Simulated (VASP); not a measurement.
# AlAu (P1) in VASP: single point with PBEsol

Aim: the single point of AlAu with PBEsol.

Everything below comes from runs of VASP 6.6.1. Logs are shortened: lines on timing, memory, paths and dates and some standing lists are left out, and cuts for length are marked.

### 1 The cell of the first run

The typed cell holds 24 atoms: a = 6.325 Å, b = 3.329 Å, c = 19.199 Å, α = 90.00°, β = 93.14°, γ = 90.00°.

### 2 Single point, PBEsol (atoms moved at random)

File INCAR:

```
GGA = PS
ISMEAR = 1
SIGMA = 0.1
LWAVE = False
LCHARG = False
ISIF = 2
ISYM = 0
PREC = Accurate
LASPH = True
LREAL = False
ALGO = Normal
EDIFF = 1E-7
NELM = 120
GGA_COMPAT = False
ENCUT = 480
```

File KPOINTS:

```
k-points
0
Gamma
  1 1 1
```

File POSCAR:

```
AlAu
1.0
    6.3254000000      0.0000000000      0.0000000000
    0.0000000000      3.3286000000      0.0000000000
   -1.0516646037      0.0000000000     19.1705754198
Au Al
12 12
Direct
    0.8107180000      0.2559740000      0.3305410000
    0.8168000000      0.2547840000      0.6620600000
    0.8168440000      0.2542410000      0.9993470000
    0.1753570000      0.7600690000      0.0004710000
    0.1926210000      0.7521180000      0.3357970000
    0.1827580000      0.7642910000      0.6719180000
    0.6824940000      0.2508980000      0.1788390000
    0.6906150000      0.2574480000      0.5058050000
    0.6966810000      0.2428730000      0.8409440000
    0.3100340000      0.7520040000      0.1614870000
    0.3067940000      0.7512760000      0.4915980000
    0.3122270000      0.7541090000      0.8244700000
    0.4458490000      0.2319050000      0.0599190000
    0.4490130000      0.2442670000      0.3917280000
    0.4379670000      0.2360270000      0.7285140000
    0.5483360000      0.7556030000      0.2759120000
    0.5437420000      0.7474140000      0.6056830000
    0.5521140000      0.7522760000      0.9408450000
    0.0765970000      0.2608880000      0.2264970000
    0.0814440000      0.2453540000      0.5595500000
    0.0802360000      0.2512890000      0.8941950000
    0.9213050000      0.7459680000      0.1054930000
    0.9174930000      0.7611130000      0.4371590000
    0.9194550000      0.7552010000      0.7726760000
```

Potentials or basis: VASP PAW PBE potentials, release 64 (Au, Al).

Command:

```sh
$ cat potpaw_PBE.64/Au/POTCAR potpaw_PBE.64/Al/POTCAR > POTCAR
$ mpirun -np 8 vasp_std > vasp.out
```

OUTCAR:

```text
GGA = PS
   ISMEAR = 1
   ISIF = 2
   ISYM = 0
   PREC = Accurate
   LASPH = True
   LREAL = False
   EDIFF = 1E-7
   NELM = 120
   ENCUT = 480

 ion  position               nearest neighbor table
   1  0.811  0.256  0.331-  16 2.54  16 2.54  14 2.63  19 2.68  23 2.68  23 2.71   5 2.92   5 2.94
                             7 2.98   8 3.49
   2  0.817  0.255  0.662-  17 2.58  17 2.61  20 2.65  24 2.75  24 2.75  15 2.78   6 2.83   6 2.87
                             8 3.06   9 3.56
   3  0.817  0.254  0.999-  18 2.57  18 2.58  22 2.67  13 2.68  21 2.69  22 2.70   4 2.80   4 2.82
                             9 3.09   7 3.59
   4  0.175  0.760  0.000-  13 2.55  22 2.65  21 2.66  13 2.67  21 2.69  18 2.70   3 2.80   3 2.82
                            10 3.16  12 3.53
   5  0.193  0.752  0.336-  14 2.51  14 2.54  16 2.58  23 2.68  19 2.73  19 2.76   1 2.92   1 2.94
                            11 3.04  10 3.47
   6  0.183  0.764  0.672-  15 2.46  15 2.59  24 2.62  17 2.67  20 2.73  20 2.81   2 2.83   2 2.87
                            12 3.00  11 3.59
   7  0.682  0.251  0.179-  19 2.61  13 2.66  16 2.66  16 2.68  22 2.69  22 2.71  10 2.89  10 2.89
                             1 2.98   3 3.59
   8  0.691  0.257  0.506-  23 2.59  14 2.60  23 2.61  20 2.63  17 2.72  17 2.76  11 2.93  11 2.96
                             2 3.06   1 3.49
   9  0.697  0.243  0.841-  24 2.56  21 2.58  24 2.61  15 2.64  18 2.72  18 2.75  12 2.93  12 2.97
                             3 3.09   2 3.56
  10  0.310  0.752  0.161-  19 2.57  16 2.60  19 2.61  22 2.63  13 2.70  13 2.78   7 2.89   7 2.89
                             4 3.16   5 3.47
  11  0.307  0.751  0.492-  20 2.58  17 2.59  20 2.60  23 2.62  14 2.71  14 2.74   8 2.93   8 2.96
                             5 3.04   6 3.59
  12  0.312  0.754  0.824-  15 2.60  24 2.63  21 2.63  18 2.63  21 2.64  15 2.68   9 2.93   9 2.97
                             6 3.00   4 3.53
  13  0.446  0.232  0.060-   4 2.55   7 2.66   4 2.67   3 2.68  10 2.70  10 2.78  18 2.90  18 2.97

  14  0.449  0.244  0.392-   5 2.51   5 2.54   8 2.60   1 2.63  11 2.71  11 2.74  16 2.85  16 2.90

  15  0.438  0.236  0.729-   6 2.46   6 2.59  12 2.60   9 2.64  12 2.68   2 2.78  17 2.97  17 3.01

  16  0.548  0.756  0.276-   1 2.54   1 2.54   5 2.58  10 2.60   7 2.66   7 2.68  14 2.85  14 2.90

  17  0.544  0.747  0.606-   2 2.58  11 2.59   2 2.61   6 2.67   8 2.72   8 2.76  15 2.97  15 3.01

  18  0.552  0.752  0.941-   3 2.57   3 2.58  12 2.63   4 2.70   9 2.72   9 2.75  13 2.90  13 2.97

  19  0.077  0.261  0.226-  10 2.57   7 2.61  10 2.61   1 2.68   5 2.73   5 2.76  22 2.95  22 3.01

  20  0.081  0.245  0.560-  11 2.58  11 2.60   8 2.63   2 2.65   6 2.73   6 2.81  23 2.99  23 3.05

  21  0.080  0.251  0.894-   9 2.58  12 2.63  12 2.64   4 2.66   3 2.69   4 2.69  24 2.99  24 3.01

  22  0.921  0.746  0.105-  10 2.63   4 2.65   3 2.67   7 2.69   3 2.70   7 2.71  19 2.95  19 3.01

  23  0.917  0.761  0.437-   8 2.59   8 2.61  11 2.62   5 2.68   1 2.68   1 2.71  20 2.99  20 3.05

  24  0.919  0.755  0.773-   9 2.56   9 2.61   6 2.62  12 2.63   2 2.75   2 2.75  21 2.99  21 3.01

IMPORTANT INFORMATION: All symmetrisations will be switched off!
NOSYMM: (Re-)initialisation of all symmetry stuff for point group C_1.

----------------------------------------------------------------------------------------

                                     Primitive cell

  volume of cell :     403.6312

  direct lattice vectors                    reciprocal lattice vectors
     6.325400000  0.000000000  0.000000000     0.158092769  0.000000000  0.008672696
     0.000000000  3.328600000  0.000000000     0.000000000  0.300426606  0.000000000
    -1.051664604  0.000000000 19.170575420     0.000000000  0.000000000  0.052163275

  length of vectors
     6.325400000  3.328600000 19.199400000     0.158330475  0.300426606  0.052163275

  position of ions in fractional coordinates (direct lattice)
     0.810718000  0.255974000  0.330541000
     0.816800000  0.254784000  0.662060000
     0.816844000  0.254241000  0.999347000
     0.175357000  0.760069000  0.000471000
     0.192621000  0.752118000  0.335797000
     0.182758000  0.764291000  0.671918000
[... 16 lines left out ...]
     0.917493000  0.761113000  0.437159000
     0.919455000  0.755201000  0.772676000

  ion indices of the primitive-cell ions
   primitive index   ion index
                 1           1
                 2           2
                 3           3
                 4           4
                 5           5
                 6           6
[... 16 lines left out ...]
                23          23
                24          24

----------------------------------------------------------------------------------------

 KPOINTS: k-points

Automatic generation of k-mesh.
 Grid dimensions read from file:
 generate k-points for:    1    1    1

 Generating k-lattice:

  Cartesian coordinates                     Fractional coordinates (reciprocal lattice)
     0.158092769  0.000000000  0.008672696     1.000000000  0.000000000  0.000000000
     0.000000000  0.300426606  0.000000000     0.000000000  1.000000000  0.000000000
     0.000000000  0.000000000  0.052163275     0.000000000  0.000000000  1.000000000

  Length of vectors
     0.158330475  0.300426606  0.052163275

  Shift w.r.t. Gamma in fractional coordinates (k-lattice)
     0.000000000  0.000000000  0.000000000

 Subroutine IBZKPT returns following result:
 ===========================================

 Found      1 irreducible k-points:

 Following reciprocal coordinates:
            Coordinates               Weight
  0.000000  0.000000  0.000000      1.000000
   k-points           NKPTS =      1   k-points in BZ     NKDIM =      1   number of bands    NBANDS=    104
   number of dos      NEDOS =    301   number of ions     NIONS =     24
   total plane-waves  NPLWV = 161280
   dimension x,y,z NGX =    48 NGY =   24 NGZ =  140
   dimension x,y,z NGXF=    96 NGYF=   48 NGZF=  280
   ions per type =              12  12
   NGX,Y,Z   is equivalent  to a cutoff of  12.62, 11.99, 12.12 a.u.
   NGXF,Y,Z  is equivalent  to a cutoff of  25.23, 23.97, 24.24 a.u.
 SYSTEM =  unknown system
   PREC   = accura    normal or accurate (medium, high low for compatibility)
   ISTART =      0    job   : 0-new  1-cont  2-samecut
   ICHARG =      2    charge: 1-file 2-atom 10-const
   ISPIN  =      1    spin polarized calculation?
   LNONCOLLINEAR =      F non collinear calculations
   LSORBIT =      F    spin-orbit coupling
   LASPH  =      T    aspherical Exc in radial PAW
   ENCUT  =  480.0 eV  35.28 Ry    5.94 a.u.  11.30  5.95 34.30*2*pi/ulx,y,z
   NELM   =    120;   NELMIN=  2; NELMDL= -5     # of ELM steps
   EDIFF  = 0.1E-06   stopping-criterion for ELM
   LREAL  =      F    real-space projection
   EDIFFG = 0.1E-05   stopping-criterion for IOM
   NSW    =      0    number of steps for IOM
   IBRION =     -1    ionic relax: 0-MD 1-quasi-New 2-CG
   NFREE  =      0    steps in history (QN), initial steepest desc. (CG)
   ISIF   =      2    stress and relaxation
   ISYM   =      0    0-nonsym 1-usesym 2-fastsym
   POTIM  = 0.5000    time-step for ionic-motion
   TEBEG  =    0.0;   TEEND  =   0.0 temperature during run

   SCALEE = 1.0000    scale energy and forces
   PSTRESS=    0.0 pullay stress
   NELECT =     168.0000    total number of electrons
   NUPDOWN=      -1.0000    fix difference up-down
   EMIN   =  10.00;   EMAX   =-10.00  energy-range for DOS
   EFERMI =   0.00;   METHOD = LEGACY
   ISMEAR =     1;   SIGMA  =   0.10  broadening in eV -4-tet -1-fermi 0-gaus
   EFERMI_NEDOS =   21; number of points for ismear=-14 and -15
   IALGO  =     38    algorithm
   IMIX   =      4    mixing-type and parameters
     AMIX     =   0.40;   BMIX     =  1.00
     AMIX_MAG =   1.60;   BMIX_MAG =  1.00
  volume/ion in A,a.u.               =      16.82       113.49
  Fermi-wavevector in a.u.,A,eV,Ry     =   1.222315  2.309840 20.327826  1.494053
  Thomas-Fermi vector in A             =   2.357466
   LORBIT       =      0    0 simple, 1 ext, 2 COOP (PROOUT), +10 PAW based schemes
   GGA     = PS    functional components
   LHFCALC =     F    Hartree Fock is set to
   AEXX    =    0.0000 exact exchange contribution
   IVDW    =     0    specifies the selected vdW correction
   LEPSILON=     F    determine dielectric tensor
   LRPA    =     F    only Hartree local field effects (RPA)

   CSHIFT  =0.1000    complex shift for real part using Kramers Kronig

   OMEGAMAX=  -1.0    maximum frequency
 non-spin polarized calculation
 Methfessel and Paxton  Order N= 1 SIGMA  =   0.10
  energy-cutoff  :      480.00
  volume of cell :      403.63
 maximum number of plane-waves:      9619
 NGX is ok and might be reduce to    48
   NGX = 23   NGY = 11   NGZ = 69

 number of electron     167.9999998 magnetization

 Free energy of the ion-electron system (eV)
  ---------------------------------------------------
  ext. energy  EPLUGINS =         0.00000000
  ---------------------------------------------------
  free energy    TOTEN  =      -135.50289863 eV

  energy without entropy =     -135.50980448  energy(sigma->0) =     -135.50520058

 E-fermi :   9.9010     XC(G=0): -11.4908

 val. band max:        9.8183500617   @ k =   0.0000   0.0000   0.0000
 cond. band min:      10.3046323730   @ k =   0.0000   0.0000   0.0000
 fundamental gap:      0.4862823113
 Fermi energy:         9.9010424949

 k-point     1 :       0.0000    0.0000    0.0000
  band No.  band energies     occupation
      1      -2.0194      2.00000
      2      -1.6191      2.00000
      3      -1.4587      2.00000
      4      -0.3494      2.00000
      5      -0.2711      2.00000
      6       0.6630      2.00000
[... 88 lines left out ...]
     95      13.4989      0.00000
     96      13.5263      0.00000
 [bands above 96 left out]

------------------------ aborting loop because EDIFF is reached ----------------------------------------

  FORCE on cell =-STRESS in cart. coord.  units (eV):
  Direction    XX          YY          ZZ          XY          YZ          ZX
  --------------------------------------------------------------------------------------
  -------------------------------------------------------------------------------------
  Total       51.2978559   -163.8183660     60.2235917      0.6375995      0.3438121    -12.8594864
  in kB      203.6221618   -650.2620671    239.0520561      2.5308929      1.3647307    -51.0445586
  external PRESSURE =     -69.1959497 kB  Pullay stress =       0.0000000 kB

 VOLUME and BASIS-vectors are now :
 -----------------------------------------------------------------------------
  energy-cutoff  :      480.00
  volume of cell :      403.63
      direct lattice vectors                 reciprocal lattice vectors
     6.325400000  0.000000000  0.000000000     0.158092769  0.000000000  0.008672696
     0.000000000  3.328600000  0.000000000     0.000000000  0.300426606  0.000000000
    -1.051664604  0.000000000 19.170575420     0.000000000  0.000000000  0.052163275

 POSITION                                       TOTAL-FORCE (eV/Angst)
 -----------------------------------------------------------------------------------
      4.78050      0.85204      6.33666        -0.307169      0.018776     -0.647807
      4.47032      0.84807     12.69207        -1.258500     -0.019664     -0.568580
      4.11589      0.84627     19.15806        -1.406552     -0.000908     -0.525233
      1.10871      2.52997      0.00903         1.568782     -0.215999      0.665096
      0.86526      2.50350      6.43742         0.118532     -0.089701      0.513755
      0.44939      2.54402     12.88105         0.866730     -0.305854      0.167418
[... 16 lines left out ...]
      5.34377      2.53344      8.38059        -0.428134     -0.051245     -0.222355
      5.00332      2.51376     14.81264        -0.637667     -0.105555     -0.649060
 -----------------------------------------------------------------------------------
    total drift:                                0.000136     -0.000123     -0.000013

  FREE ENERGIE OF THE ION-ELECTRON SYSTEM (eV)
  ---------------------------------------------------
  free  energy   TOTEN  =      -135.5028986297 eV

  energy  without entropy=     -135.5098044850  energy(sigma->0) =     -135.50520058
```

It took 9.9 s on 8 MPI ranks of AMD EPYC 7R13 (Zen 3), shared host; peak memory 0.15 GiB.

What came out:

```yaml
Free_energy: -135.5029 eV
Pressure: -6.9 GPa
Largest_force: 1.718 eV/Å
```

Forces on the atoms (eV/Å):
```
Au  -0.307  0.019 -0.648
Au  -1.258 -0.020 -0.569
Au  -1.407 -0.001 -0.525
Au   1.569 -0.216  0.665
Au   0.119 -0.090  0.514
Au   0.867 -0.306  0.167
Au   1.031 -0.022  0.365
Au   0.689  0.007  0.811
Au   0.389  0.072  0.711
Au  -0.871  0.004 -0.986
Au  -0.610 -0.094 -0.609
Au  -0.590 -0.127 -0.397
Al   0.247  0.304  0.546
Al   0.278  0.139  0.938
Al   0.965  0.442 -0.002
Al  -0.247 -0.035 -0.850
Al  -0.038  0.076 -0.036
Al  -0.342 -0.040 -0.533
Al   0.442 -0.102  0.432
Al   0.265  0.056  0.604
Al   0.537  0.036  0.434
Al  -0.662  0.055 -0.162
Al  -0.428 -0.051 -0.222
Al  -0.638 -0.106 -0.649
```

Levels at points of the mesh, in eV from the Fermi level:
```tsv
k point	band 80	band 81	band 82	band 83	band 84	band 85	band 86	band 87	band 88	band 89
(0.00, 0.00, 0.00)	-2.73	-2.69	-2.33	-0.22	-0.08	0.40	0.87	0.93	1.40	1.59
```

Caveat: the k points lie up to 1.89 Å⁻¹ apart, too coarse for converged energies, forces and pressures; the cell differs from its parent crystal (atoms moved at random); the PAW data sets were made with another functional, which shifts forces and pressure a little; spin-orbit coupling is left out, which moves the levels of the heavy elements.
